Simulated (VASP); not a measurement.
Runs of VASP 6.6.1 on Ir. The structure is that of space group Pm-3m (No. 221), or close to it. The cells are those of the table. This isn't the form of Ir at room conditions, which is fcc.

```csv
task,cell,gap on the mesh (eV),pressure (GPa)
relaxation of cell and atoms,"relaxed to 20 GPa from a = 2.490 Å, 1 atom",none,20.0
relaxation of cell and atoms,"relaxed to 5 GPa from a = 2.490 Å, 1 atom",none,5.0
single point,"a = 2.512 Å, 1 atom",none,(a)
single point,"a = 2.526 Å, 1 atom",none,1.5
```

Alike in all rows: level LDA; potentials or basis VASP PAW LDA potentials, release 64 (Ir); no spin polarisation; k mesh 17 × 17 × 17; cutoff (eV) 500; smearing methfessel-paxton 0.05 eV.

Estimate the missing entries.

(a) 6.6.

Caveats: spin-orbit coupling is left out, which moves the levels of the heavy elements; the cell is relaxed towards a set pressure, so the run minimises the enthalpy, not the energy (at least some runs); the cell stands under pressure (at least some runs).

A k mesh can miss the band edges, and the runs leave out spin-orbit coupling on Ir.

A gap of «none» marks levels without a gap at the run's occupations.

Wall time of the runs: LDA single point (2 runs), 7.4 to 13 s each; LDA cell relaxation (2 runs), 22 to 32 s each. They ran on one MPI rank of Intel Xeon (Emerald Rapids) or Intel Xeon 8481C. Launch command: `mpirun -np 1 vasp_std > vasp.out`. This isn't a like-for-like benchmark. The hosts were shared with other jobs.
